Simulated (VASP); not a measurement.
# PbS (Fm-3m) in VASP: further runs

The runs below take PbS through single point, with PBE+D3(BJ).

All numbers are computed with VASP 6.6.1; they aren't measurements. Logs are shortened: lines on timing, memory, paths and dates and some standing lists are left out, and cuts for length are marked.

### Step 1. The cell of the first run

The structure is cubic, space group Fm-3m (No. 225). Conventional cell: a = 6.033 Å, b = 6.033 Å, c = 6.033 Å, α = 90.00°, β = 90.00°, γ = 90.00°. Within 4.0 Å of Pb (site symmetry m-3m) lie 6 S at 3.02 Å. Within 4.0 Å of S (site symmetry m-3m) lie 6 Pb at 3.02 Å.

### Step 2. Single point, PBE+D3(BJ) (27.45 Å³/atom)

INCAR

```
SYSTEM = PbS
  ALGO = Normal
  EDIFF = 1E-6
  ENCUT = 500
  GGA = PE
  GGA_COMPAT = .FALSE.
  ISIF = 2
  ISMEAR = 0
  IVDW = 12
  LASPH = .TRUE.
  LCHARG = .FALSE.
  LREAL = .FALSE.
  LWAVE = .FALSE.
  NBANDS = 17
  NELM = 120
  PREC = Accurate
  SIGMA = 0.03
```

KPOINTS

```
k-points
0
G
  12 12 12
  0 0 0
```

POSCAR

```
PbS
1.0
    0.0000000000      3.0166643870      3.0166643870
    3.0166643870      0.0000000000      3.0166643870
    3.0166643870      3.0166643870      0.0000000000
Pb S
1 1
Direct
    0.0000000000      0.0000000000      0.0000000000
    0.5000000000      0.5000000000      0.5000000000
```

Potentials or basis: VASP PAW PBE potentials, release 64 (Pb_d, S).

The run is started by

```sh
cat potpaw_PBE.64/Pb_d/POTCAR potpaw_PBE.64/S/POTCAR > POTCAR
mpirun -np 1 vasp_std > vasp.out
```

OUTCAR:

```text
SYSTEM = PbS
   EDIFF = 1E-6
   ENCUT = 500
   GGA = PE
   ISIF = 2
   ISMEAR = 0
   IVDW = 12
   LASPH = .TRUE.
   LREAL = .FALSE.
   NELM = 120
   PREC = Accurate
 IVDW          = 12

 ion  position               nearest neighbor table
   1  0.000  0.000  0.000-   2 3.02   2 3.02   2 3.02   2 3.02   2 3.02   2 3.02
   2  0.500  0.500  0.500-   1 3.02   1 3.02   1 3.02   1 3.02   1 3.02   1 3.02

  LATTYP: Found a face centered cubic cell.
 ALAT       =     6.0333287740

  Lattice vectors:

 A1 = (   0.0000000000,   3.0166643870,   3.0166643870)
 A2 = (   3.0166643870,   0.0000000000,   3.0166643870)
 A3 = (   3.0166643870,   3.0166643870,   0.0000000000)

Analysis of symmetry for initial positions (statically):
=====================================================================
 Subroutine PRICEL returns:
 Original cell was already a primitive cell.

 Routine SETGRP: Setting up the symmetry group for a
 face centered cubic supercell.

 Subroutine GETGRP returns: Found 48 space group operations
 (whereof 48 operations were pure point group operations)
 out of a pool of 48 trial point group operations.

The static configuration has the point symmetry O_h .

Analysis of symmetry for dynamics (positions and initial velocities):
=====================================================================
 Subroutine PRICEL returns:
 Original cell was already a primitive cell.

 Routine SETGRP: Setting up the symmetry group for a
 face centered cubic supercell.

 Subroutine GETGRP returns: Found 48 space group operations
 (whereof 48 operations were pure point group operations)
 out of a pool of 48 trial point group operations.

The dynamic configuration has the point symmetry O_h .

 Subroutine INISYM returns: Found 48 space group operations
 (whereof 48 operations are pure point group operations),
 and found     1 'primitive' translations

----------------------------------------------------------------------------------------

                                     Primitive cell

  volume of cell :      54.9049

  direct lattice vectors                    reciprocal lattice vectors
     0.000000000  3.016664387  3.016664387    -0.165745982  0.165745982  0.165745982
     3.016664387  0.000000000  3.016664387     0.165745982 -0.165745982  0.165745982
     3.016664387  3.016664387  0.000000000     0.165745982  0.165745982 -0.165745982

  length of vectors
     4.266207689  4.266207689  4.266207689     0.287080461  0.287080461  0.287080461

  position of ions in fractional coordinates (direct lattice)
     0.000000000  0.000000000  0.000000000
     0.500000000  0.500000000  0.500000000

  ion indices of the primitive-cell ions
   primitive index   ion index
                 1           1
                 2           2

----------------------------------------------------------------------------------------

 KPOINTS: k-points

Automatic generation of k-mesh.
 Grid dimensions read from file:
 generate k-points for:   12   12   12

 Generating k-lattice:

  Cartesian coordinates                     Fractional coordinates (reciprocal lattice)
    -0.013812165  0.013812165  0.013812165     0.083333333  0.000000000  0.000000000
     0.013812165 -0.013812165  0.013812165     0.000000000  0.083333333  0.000000000
     0.013812165  0.013812165 -0.013812165     0.000000000  0.000000000  0.083333333

  Length of vectors
     0.023923372  0.023923372  0.023923372

  Shift w.r.t. Gamma in fractional coordinates (k-lattice)
     0.000000000  0.000000000  0.000000000

 Subroutine IBZKPT returns following result:
 ===========================================

 Found     72 irreducible k-points:

 Following reciprocal coordinates:
            Coordinates               Weight
  0.000000  0.000000  0.000000      1.000000
  0.083333  0.000000  0.000000      8.000000
  0.166667  0.000000  0.000000      8.000000
  0.250000  0.000000  0.000000      8.000000
  0.333333  0.000000  0.000000      8.000000
  0.416667  0.000000  0.000000      8.000000
[... 16 lines left out ...]
  0.500000  0.166667  0.000000     24.000000
 -0.416667  0.166667  0.000000     24.000000
 [... further k-points ...]
   k-points           NKPTS =     72   k-points in BZ     NKDIM =     72   number of bands    NBANDS=     17
   number of dos      NEDOS =    301   number of ions     NIONS =      2
   total plane-waves  NPLWV =  32768
   dimension x,y,z NGX =    32 NGY =   32 NGZ =   32
   dimension x,y,z NGXF=    64 NGYF=   64 NGZF=   64
   ions per type =               1   1
   NGX,Y,Z   is equivalent  to a cutoff of  12.47, 12.47, 12.47 a.u.
   NGXF,Y,Z  is equivalent  to a cutoff of  24.94, 24.94, 24.94 a.u.
 SYSTEM =  PbS
   PREC   = accura    normal or accurate (medium, high low for compatibility)
   ISTART =      0    job   : 0-new  1-cont  2-samecut
   ICHARG =      2    charge: 1-file 2-atom 10-const
   ISPIN  =      1    spin polarized calculation?
   LNONCOLLINEAR =      F non collinear calculations
   LSORBIT =      F    spin-orbit coupling
   LASPH  =      T    aspherical Exc in radial PAW
   ENCUT  =  500.0 eV  36.75 Ry    6.06 a.u.   7.78  7.78  7.78*2*pi/ulx,y,z
   NELM   =    120;   NELMIN=  2; NELMDL= -5     # of ELM steps
   EDIFF  = 0.1E-05   stopping-criterion for ELM
   LREAL  =      F    real-space projection
   EDIFFG = 0.1E-04   stopping-criterion for IOM
   NSW    =      0    number of steps for IOM
   IBRION =     -1    ionic relax: 0-MD 1-quasi-New 2-CG
   NFREE  =      0    steps in history (QN), initial steepest desc. (CG)
   ISIF   =      2    stress and relaxation
   ISYM   =      2    0-nonsym 1-usesym 2-fastsym
   POTIM  = 0.5000    time-step for ionic-motion
   TEBEG  =    0.0;   TEEND  =   0.0 temperature during run
   PSTRESS=    0.0 pullay stress
   NELECT =      20.0000    total number of electrons
   NUPDOWN=      -1.0000    fix difference up-down
   EMIN   =  10.00;   EMAX   =-10.00  energy-range for DOS
   EFERMI =   0.00;   METHOD = LEGACY
   ISMEAR =     0;   SIGMA  =   0.03  broadening in eV -4-tet -1-fermi 0-gaus
   EFERMI_NEDOS =   21; number of points for ismear=-14 and -15
   IALGO  =     38    algorithm
   IMIX   =      4    mixing-type and parameters
     AMIX     =   0.40;   BMIX     =  1.00
     AMIX_MAG =   1.60;   BMIX_MAG =  1.00
  volume/ion in A,a.u.               =      27.45       185.26
  Fermi-wavevector in a.u.,A,eV,Ry     =   1.169179  2.209429 18.598900  1.366981
  Thomas-Fermi vector in A             =   2.305656
   LORBIT       =      0    0 simple, 1 ext, 2 COOP (PROOUT), +10 PAW based schemes
   GGA     = PE    functional components
   LHFCALC =     F    Hartree Fock is set to
   AEXX    =    0.0000 exact exchange contribution
   IVDW    =    12    specifies the selected vdW correction
   LEPSILON=     F    determine dielectric tensor
   LRPA    =     F    only Hartree local field effects (RPA)
 non-spin polarized calculation
 Gauss-broadening in eV      SIGMA  =   0.03
  energy-cutoff  :      500.00
  volume of cell :       54.90
 maximum number of plane-waves:      1411
   NGX = 15   NGY = 15   NGZ = 15

 number of electron      20.0000005 magnetization

 Free energy of the ion-electron system (eV)
  ---------------------------------------------------
  ext. energy  EPLUGINS =         0.00000000
  ---------------------------------------------------
  free energy    TOTEN  =        -8.76809009 eV

  energy without entropy =       -8.76809009  energy(sigma->0) =       -8.76809009

 E-fermi :   5.3075     XC(G=0):  -9.4441

 val. band max:        5.1182367092   @ k =   0.5000   0.0000   0.0000
 cond. band min:       5.6559950195   @ k =   0.5000   0.0000   0.0000
 fundamental gap:      0.5377583103
 Fermi energy:         5.3075216091

 k-point     1 :       0.0000    0.0000    0.0000
  band No.  band energies     occupation
      1     -11.5835      2.00000
      2     -11.5835      2.00000
      3     -11.5835      2.00000
      4     -11.5659      2.00000
      5     -11.5659      2.00000
      6      -7.9827      2.00000
[... 9 lines left out ...]
     16      12.0240      0.00000
     17      13.9665      0.00000

 k-point     2 :       0.0833    0.0000    0.0000
  band No.  band energies     occupation
      1     -11.5832      2.00000
      2     -11.5819      2.00000
      3     -11.5819      2.00000
      4     -11.5665      2.00000
      5     -11.5665      2.00000
      6      -7.9277      2.00000
[... 9 lines left out ...]
     16      12.1928      0.00000
     17      14.5208      0.00000

 k-point     3 :       0.1667    0.0000    0.0000
  band No.  band energies     occupation
      1     -11.5823      2.00000
      2     -11.5802      2.00000
      3     -11.5802      2.00000
      4     -11.5659      2.00000
      5     -11.5658      2.00000
      6      -7.7682      2.00000
[... 9 lines left out ...]
     16      12.6017      0.00000
     17      15.5988      0.00000

 k-point     4 :       0.2500    0.0000    0.0000
  band No.  band energies     occupation
      1     -11.5832      2.00000
      2     -11.5832      2.00000
      3     -11.5813      2.00000
      4     -11.5595      2.00000
      5     -11.5595      2.00000
      6      -7.5226      2.00000
[... 9 lines left out ...]
     16      13.2034      0.00000
     17      16.8235      0.00000
[... 343 lines left out ...]
      1     -11.6102      2.00000
      2     -11.5819      2.00000
      3     -11.5765      2.00000
      4     -11.5565      2.00000
      5     -11.5422      2.00000
      6      -6.9848      2.00000
[... 9 lines left out ...]
     16      15.5447      0.00000
     17      16.3833      0.00000

 k-point    23 :       0.5000    0.1667    0.0000
  band No.  band energies     occupation
      1     -11.6117      2.00000
      2     -11.5809      2.00000
      3     -11.5768      2.00000
      4     -11.5542      2.00000
      5     -11.5408      2.00000
      6      -6.7863      2.00000
[... 9 lines left out ...]
     16      15.6343      0.00000
     17      15.9902      0.00000

 k-point    24 :      -0.4167    0.1667    0.0000
  band No.  band energies     occupation
      1     -11.6084      2.00000
      2     -11.5835      2.00000
      3     -11.5738      2.00000
      4     -11.5528      2.00000
      5     -11.5444      2.00000
      6      -6.7556      2.00000
[... 9 lines left out ...]
     16      14.7957      0.00000
     17      16.5490      0.00000

 [... further k-points ...]

------------------------ aborting loop because EDIFF is reached ----------------------------------------

 Edisp (eV)   -0.65959

 E8    (eV) :    -0.2974

  FORCE on cell =-STRESS in cart. coord.  units (eV):
  Direction    XX          YY          ZZ          XY          YZ          ZX
  --------------------------------------------------------------------------------------
  -------------------------------------------------------------------------------------
  Total      -0.89392    -0.89392    -0.89392     0.00000    -0.00000     0.00000
  in kB     -26.08536   -26.08536   -26.08536     0.00000    -0.00000     0.00000
  external pressure =      -26.09 kB  Pullay stress =        0.00 kB

 VOLUME and BASIS-vectors are now :
 -----------------------------------------------------------------------------
  energy-cutoff  :      500.00
  volume of cell :       54.90
      direct lattice vectors                 reciprocal lattice vectors
     0.000000000  3.016664387  3.016664387    -0.165745982  0.165745982  0.165745982
     3.016664387  0.000000000  3.016664387     0.165745982 -0.165745982  0.165745982
     3.016664387  3.016664387  0.000000000     0.165745982  0.165745982 -0.165745982

 POSITION                                       TOTAL-FORCE (eV/Angst)
 -----------------------------------------------------------------------------------
      0.00000      0.00000      0.00000         0.000000     -0.000000      0.000000
      3.01666      3.01666      3.01666        -0.000000      0.000000     -0.000000
 -----------------------------------------------------------------------------------
    total drift:                                0.000000     -0.000000     -0.000000

  FREE ENERGIE OF THE ION-ELECTRON SYSTEM (eV)
  ---------------------------------------------------
  free  energy   TOTEN  =        -9.4276828767 eV

  energy  without entropy=       -9.4276828767  energy(sigma->0) =       -9.42768288
```

Run time: 36 s. Hardware: 1 thread of Intel Xeon 8481C, shared host; peak memory 0.22 GiB.

What came out:

| Item | Value |
| --- | --- |
| Free energy | -9.4277 eV |
| Pressure | -2.6 GPa |
| Band gap on the k mesh | 0.54 eV |
| Dispersion energy per atom | -0.330 eV |

Caveat: spin-orbit coupling is left out, which moves the levels of the heavy elements. A k mesh can miss the band edges.

### Step 3. Single point, PBE+D3(BJ) (22.22 Å³/atom)

This run uses another cell than the first one, of 22.22 Å³/atom.

INCAR

```
ALGO = Normal
EDIFF = 1E-6
ENCUT = 500
GGA = PE
GGA_COMPAT = False
ISIF = 2
ISMEAR = 0
IVDW = 12
LASPH = True
LCHARG = False
LREAL = False
LWAVE = False
NBANDS = 17
NELM = 120
PREC = Accurate
SIGMA = 0.03
```

KPOINTS

```
k-points
0
Gamma
  12 12 12
```

POSCAR

```
PbS
1.0
    0.0000000000      2.8114921280      2.8114921280
    2.8114921280      0.0000000000      2.8114921280
    2.8114921280      2.8114921280      0.0000000000
Pb S
1 1
Direct
    0.0000000000      0.0000000000      0.0000000000
    0.5000000000      0.5000000000      0.5000000000
```

Potentials or basis: VASP PAW PBE potentials, release 64 (Pb_d, S).

The run is started by

```sh
cat potpaw_PBE.64/Pb_d/POTCAR potpaw_PBE.64/S/POTCAR > POTCAR
mpirun -np 1 vasp_std > vasp.out
```

It took 47 s on 1 thread of Intel Xeon 8481C, shared host; peak memory 0.21 GiB.

It converged, with:

| Item | Value |
| --- | --- |
| Free energy | -9.1747 eV |
| Pressure | 12.9 GPa |
| Band gap on the k mesh | 0.38 eV |
| Dispersion energy per atom | -0.409 eV |

Levels at points of the mesh, in eV from the valence-band top:
| k point | band 7 | band 8 | band 9 | band 10 | band 11 | band 12 | band 13 | band 14 |
| --- | --- | --- | --- | --- | --- | --- | --- | --- |
| (0.00, 0.00, 0.00) | -5.59 | -2.93 | -2.93 | -2.93 | 5.80 | 5.80 | 5.80 | 6.37 |
| (0.50, 0.00, 0.00) | -9.84 | -2.38 | -2.38 | 0.00 | 0.38 | 1.64 | 1.64 | 8.95 |
| (0.50, 0.50, 0.00) | -7.39 | -6.59 | -4.48 | -4.48 | 3.20 | 6.23 | 6.43 | 6.43 |

Caveat: the cell stands under pressure; spin-orbit coupling is left out, which moves the levels of the heavy elements. A k mesh can miss the band edges.

### Step 4. Single point, PBE+D3(BJ) (24.32 Å³/atom)

This run uses another cell than the first one, of 24.32 Å³/atom.

INCAR

```
PREC = Accurate
ENCUT = 500
EDIFF = 1E-6
ISMEAR = 0
SIGMA = 0.03
LREAL = False
LASPH = True
NELM = 120
ALGO = Normal
ISIF = 2
LWAVE = False
LCHARG = False
GGA = PE
IVDW = 12
NBANDS = 17
GGA_COMPAT = False
```

KPOINTS

```
regular mesh
0
Gamma
  12 12 12
```

POSCAR

```
PbS
1.0
    0.0000000000      2.8970648228      2.8970648228
    2.8970648228      0.0000000000      2.8970648228
    2.8970648228      2.8970648228      0.0000000000
Pb S
1 1
Direct
    0.0000000000      0.0000000000      0.0000000000
    0.5000000000      0.5000000000      0.5000000000
```

The run is started by

```sh
cat potpaw_PBE.64/Pb_d/POTCAR potpaw_PBE.64/S/POTCAR > POTCAR
mpirun -np 1 vasp_std > vasp.out
```

Wall time 40 s (1 thread of Intel Xeon 8481C, shared host); peak memory 0.21 GiB.

It converged, with:

- Free energy: -9.3989 eV
- Pressure: 4.7 GPa
- Band gap on the k mesh: 0.08 eV
- Dispersion energy per atom: -0.373 eV

Levels at points of the mesh, in eV from the valence-band top:
```csv
k point,band 6,band 7,band 8,band 9,band 10,band 11,band 12,band 13,band 14,band 15
"(0.00, 0.00, 0.00)",-14.36,-6.00,-2.64,-2.64,-2.64,5.33,5.33,5.33,6.44,6.44
"(0.50, 0.00, 0.00)",-12.94,-9.39,-2.18,-2.18,0.00,0.08,1.70,1.70,8.65,9.89
"(0.50, 0.50, 0.00)",-12.36,-7.41,-5.93,-4.02,-4.02,3.44,5.72,5.86,5.86,11.13
```

Caveat: the cell stands under pressure; spin-orbit coupling is left out, which moves the levels of the heavy elements. A k mesh can miss the band edges.

[end of part 1 of 2]
